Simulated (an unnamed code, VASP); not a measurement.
# One calculation of BaY, two programs

```
Ba Y
1.0
     4.04332    0.00000    0.00000
     0.00000    4.04332    0.00000
     0.00000    0.00000    4.04332
Ba Y
1 1
Direct
  0.00000 0.00000 0.00000
  0.50000 0.50000 0.50000
```

Alike in both runs: task relaxation of cell and atoms; functional PBE; k mesh 4 × 4 × 4; occupations gaussian, width 0.1 eV; no spin polarisation.

|  | VASP | unnamed code |
| --- | --- | --- |
| version | VASP 6.6.1 | unnamed code |
| potentials or method | VASP PAW PBE potentials, release 64 (Ba_sv, Y_sv) | scalar-relativistic, plane waves, PAW |
| plane-wave cutoff (eV) | 600 | 420 |
| valence electrons in the cell | 21 | 21 |

|  | VASP | unnamed code | unnamed code less VASP |
| --- | --- | --- | --- |
| gap on the k mesh at the Fermi level, each at its own relaxed structure (eV) | none | none | - |
| relaxed volume (Å³/atom) | 44.03 | 43.22 | -0.815 |
| relaxed length of the cell vector where the two differ most in proportion (Å) | 4.449 | 4.421 | -0.0276 |

A gap of «none» marks a metal or a gap that the smearing closes.

The k mesh is coarse, so the values compare programs but aren't converged. Neither program's run includes spin-orbit coupling. Noted on VASP's run: the volume moved by over 15 %.

Time and hardware:

- unnamed code: 4.4 s of wall time on 1 thread of an Arm Neoverse V1, started by `dft run input.yaml --threads 1 --pin off --max-ram 2560MiB --backend cpu --events-out ev --progress --plain --runs-dir out`.

Each run was timed once on a shared host, so it is rough. The unnamed code's time covers its whole relaxation, of 4 steps. The unnamed code was a development build. These times show the scale of the cost.
